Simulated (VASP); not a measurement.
# Nb2N in VASP: single point with PBE+D3(BJ)

Aim: the single point of Nb2N with PBE+D3(BJ).

All numbers are computed with VASP 6.6.1; they aren't measurements. Logs are shortened: lines on timing, memory, paths and dates and some standing lists are left out, and cuts for length are marked.

### Step 1. The cell of the first run

The cell holds a slab with vacuum, 3 atoms: a = 3.115 Å, b = 3.115 Å, c = 30.000 Å, α = 90.00°, β = 90.00°, γ = 120.00°.

### Step 2. Single point, PBE+D3(BJ)

File INCAR:

```
ALGO = Normal
DIPOL = 0.5 0.5 0.500
EDIFF = 1E-6
ENCUT = 520
GGA = PE
GGA_COMPAT = F
IDIPOL = 3
ISIF = 2
ISMEAR = 0
ISYM = 0
IVDW = 12
LASPH = T
LCHARG = T
LDIPOL = T
LELF = T
LREAL = F
LVACPOTAV = T
LVHAR = T
LWAVE = F
NBANDS = 22
NELM = 120
NELMDL = -8
PREC = Accurate
SIGMA = 0.1
```

File KPOINTS:

```
k-points
0
Gamma
  15 15 1
```

File POSCAR:

```
Nb2N
1.0
    3.1149508373      0.0000000000      0.0000000000
   -1.5574754186      2.6976265566      0.0000000000
    0.0000000000      0.0000000000     30.0000000000
Nb N
2 1
Direct
    0.3333333333      0.6666666667      0.5377411681
    0.6666666667      0.3333333333      0.4622588319
    0.0000000000      0.0000000000      0.5000000000
```

Potentials or basis: VASP PAW PBE potentials, release 64 (Nb_sv, N).

Command:

```bash
$ cat potpaw_PBE.64/Nb_sv/POTCAR potpaw_PBE.64/N/POTCAR > POTCAR
$ mpirun -np 1 vasp_std > vasp.out
```

OUTCAR:

```text
EDIFF = 1E-6
   ENCUT = 520
   GGA = PE
   ISIF = 2
   ISMEAR = 0
   ISYM = 0
   IVDW = 12
   LASPH = T
   LREAL = F
   NELM = 120
   NELMDL = -8
   PREC = Accurate
 IVDW          = 12

 ion  position               nearest neighbor table
   1  0.333  0.667  0.538-   3 2.13   3 2.13   3 2.13   2 2.89   2 2.89   2 2.89
   2  0.667  0.333  0.462-   3 2.13   3 2.13   3 2.13   1 2.89   1 2.89   1 2.89
   3  0.000  0.000  0.500-   1 2.13   2 2.13   1 2.13   2 2.13   2 2.13   1 2.13

IMPORTANT INFORMATION: All symmetrisations will be switched off!
NOSYMM: (Re-)initialisation of all symmetry stuff for point group C_1.

----------------------------------------------------------------------------------------

                                     Primitive cell

  volume of cell :     252.0892

  direct lattice vectors                    reciprocal lattice vectors
     3.114950837  0.000000000  0.000000000     0.321032354  0.185348116  0.000000000
    -1.557475419  2.697626557  0.000000000     0.000000000  0.370696232  0.000000000
     0.000000000  0.000000000 30.000000000     0.000000000  0.000000000  0.033333333

  length of vectors
     3.114950837  3.114950837 30.000000000     0.370696232  0.370696232  0.033333333

  position of ions in fractional coordinates (direct lattice)
     0.333333333  0.666666667  0.537741168
     0.666666667  0.333333333  0.462258832
     0.000000000  0.000000000  0.500000000

  ion indices of the primitive-cell ions
   primitive index   ion index
                 1           1
                 2           2
                 3           3

----------------------------------------------------------------------------------------

 KPOINTS: k-points

Automatic generation of k-mesh.
 Grid dimensions read from file:
 generate k-points for:   15   15    1

 Generating k-lattice:

  Cartesian coordinates                     Fractional coordinates (reciprocal lattice)
     0.021402157  0.012356541  0.000000000     0.066666667  0.000000000  0.000000000
     0.000000000  0.024713082  0.000000000     0.000000000  0.066666667  0.000000000
     0.000000000  0.000000000  0.033333333     0.000000000  0.000000000  1.000000000

  Length of vectors
     0.024713082  0.024713082  0.033333333

  Shift w.r.t. Gamma in fractional coordinates (k-lattice)
     0.000000000  0.000000000  0.000000000

 Subroutine IBZKPT returns following result:
 ===========================================

[... 50 lines left out ...]
   NSW    =      0    number of steps for IOM
   IBRION =     -1    ionic relax: 0-MD 1-quasi-New 2-CG
   NFREE  =      0    steps in history (QN), initial steepest desc. (CG)
   ISIF   =      2    stress and relaxation
   ISYM   =      0    0-nonsym 1-usesym 2-fastsym
   POTIM  = 0.5000    time-step for ionic-motion
   TEBEG  =    0.0;   TEEND  =   0.0 temperature during run
   PSTRESS=    0.0 pullay stress
   NELECT =      31.0000    total number of electrons
   NUPDOWN=      -1.0000    fix difference up-down
   EMIN   =  10.00;   EMAX   =-10.00  energy-range for DOS
   EFERMI =   0.00;   METHOD = LEGACY
   ISMEAR =     0;   SIGMA  =   0.10  broadening in eV -4-tet -1-fermi 0-gaus
   EFERMI_NEDOS =   21; number of points for ismear=-14 and -15
   IALGO  =     38    algorithm
   IMIX   =      4    mixing-type and parameters
     AMIX     =   0.40;   BMIX     =  1.00
     AMIX_MAG =   1.60;   BMIX_MAG =  1.00
  volume/ion in A,a.u.               =      84.03       567.06
  Fermi-wavevector in a.u.,A,eV,Ry     =   0.814099  1.538424  9.017362  0.662757
  Thomas-Fermi vector in A             =   1.923945
   LORBIT       =      0    0 simple, 1 ext, 2 COOP (PROOUT), +10 PAW based schemes
   GGA     = PE    functional components
   LHFCALC =     F    Hartree Fock is set to
   AEXX    =    0.0000 exact exchange contribution
   IVDW    =    12    specifies the selected vdW correction
   LEPSILON=     F    determine dielectric tensor
   LRPA    =     F    only Hartree local field effects (RPA)
 non-spin polarized calculation
 Gauss-broadening in eV      SIGMA  =   0.10
  energy-cutoff  :      520.00
  volume of cell :      252.09
 maximum number of plane-waves:      6828
   NGX = 11   NGY = 11   NGZ =111

 dipolmoment           0.000000      0.000000     -0.000000 electrons x Angstroem

 number of electron      30.9999998 magnetization

 dipolmoment           0.000000      0.000000      0.000000 electrons x Angstroem

 Free energy of the ion-electron system (eV)
  ---------------------------------------------------
  ext. energy  EPLUGINS =         0.00000000
  ---------------------------------------------------
  free energy    TOTEN  =       -28.53817791 eV

  energy without entropy =      -28.53068773  energy(sigma->0) =      -28.53443282

 E-fermi :  -1.8680     XC(G=0):  -2.7326

 val. band max:       -1.8814857211   @ k =  -0.2000   0.2000   0.0000
 cond. band min:      -1.8651085370   @ k =  -0.1333   0.4000   0.0000
 fundamental gap:      0.0163771840
 Fermi energy:        -1.8680049017

 k-point     1 :       0.0000    0.0000    0.0000
  band No.  band energies     occupation
      1     -57.4417      2.00000
      2     -57.2828      2.00000
      3     -34.0992      2.00000
      4     -33.1906      2.00000
      5     -33.1442      2.00000
      6     -33.1442      2.00000
[... 589 lines left out ...]
     21       0.2697      0.00000
     22       1.0954      0.00000

 [... further k-points ...]

------------------------ aborting loop because EDIFF is reached ----------------------------------------

 Edisp (eV)   -0.96016

 E8    (eV) :    -0.4599

  FORCE on cell =-STRESS in cart. coord.  units (eV):
  Direction    XX          YY          ZZ          XY          YZ          ZX
  --------------------------------------------------------------------------------------
  -------------------------------------------------------------------------------------
  Total      -0.12349    -0.12349    -0.08348    -0.00000     0.00000    -0.00000
  in kB      -0.78485    -0.78486    -0.53055    -0.00000     0.00000    -0.00000
  external pressure =       -0.70 kB  Pullay stress =        0.00 kB

 VOLUME and BASIS-vectors are now :
 -----------------------------------------------------------------------------
  energy-cutoff  :      520.00
  volume of cell :      252.09
      direct lattice vectors                 reciprocal lattice vectors
     3.114950837  0.000000000  0.000000000     0.321032354  0.185348116  0.000000000
    -1.557475419  2.697626557  0.000000000     0.000000000  0.370696232  0.000000000
     0.000000000  0.000000000 30.000000000     0.000000000  0.000000000  0.033333333

 POSITION                                       TOTAL-FORCE (eV/Angst)
 -----------------------------------------------------------------------------------
     -0.00000      1.79842     16.13224        -0.000000      0.000000     -0.018931
      1.55748      0.89921     13.86776         0.000000     -0.000000      0.018924
      0.00000      0.00000     15.00000        -0.000000     -0.000000      0.000007
 -----------------------------------------------------------------------------------
    total drift:                                0.000000     -0.000000      0.000001

  FREE ENERGIE OF THE ION-ELECTRON SYSTEM (eV)
  ---------------------------------------------------
  free  energy   TOTEN  =       -29.4983399722 eV

  energy  without entropy=      -29.4908497925  energy(sigma->0) =      -29.49459488

 vacuum level on the upper side and lower side of the slab         2.789         2.789
```

stdout:

```text
POSCAR found type information on POSCAR NbN
 POSCAR found :  2 types and       3 ions
 scaLAPACK will be used
 LDA part: xc-table for (Slater+PW92), standard interpolation
 POSCAR, INCAR and KPOINTS ok, starting setup
 FFT: planning ... GRIDC
 FFT: planning ... GRID_SOFT
 FFT: planning ... GRID
 WAVECAR not read
 entering main loop
 -----------------------------------------------------------------------------
|                                                                             |
|           W    W    AA    RRRRR   N    N  II  N    N   GGGG   !!!           |
|           W    W   A  A   R    R  NN   N  II  NN   N  G    G  !!!           |
|           W    W  A    A  R    R  N N  N  II  N N  N  G       !!!           |
|           W WW W  AAAAAA  RRRRR   N  N N  II  N  N N  G  GGG   !            |
|           WW  WW  A    A  R   R   N   NN  II  N   NN  G    G                |
|           W    W  A    A  R    R  N    N  II  N    N   GGGG   !!!           |
|                                                                             |
|     Did not find any points to average over, which means that no vacuum     |
|     field-free region was found. Please increase the size of  your cell     |
|     in the dimension of the dipole correction to obtain accurate            |
|     workfunction values.                                                    |
|                                                                             |
 -----------------------------------------------------------------------------
```

Wall time 30 min (1 thread of Intel Xeon 8259CL, shared host); peak memory 0.75 GiB.

What came out:

* Free energy: -29.4983 eV
* Largest force: 0.019 eV/Å
* Band gap on the k mesh: zero (an odd number of electrons rules out a gap without spin polarisation)
* Dispersion energy per atom: -0.320 eV

Forces on the atoms (eV/Å):
```
Nb   0.000  0.000 -0.019
Nb   0.000  0.000  0.019
N    0.000  0.000  0.000
```
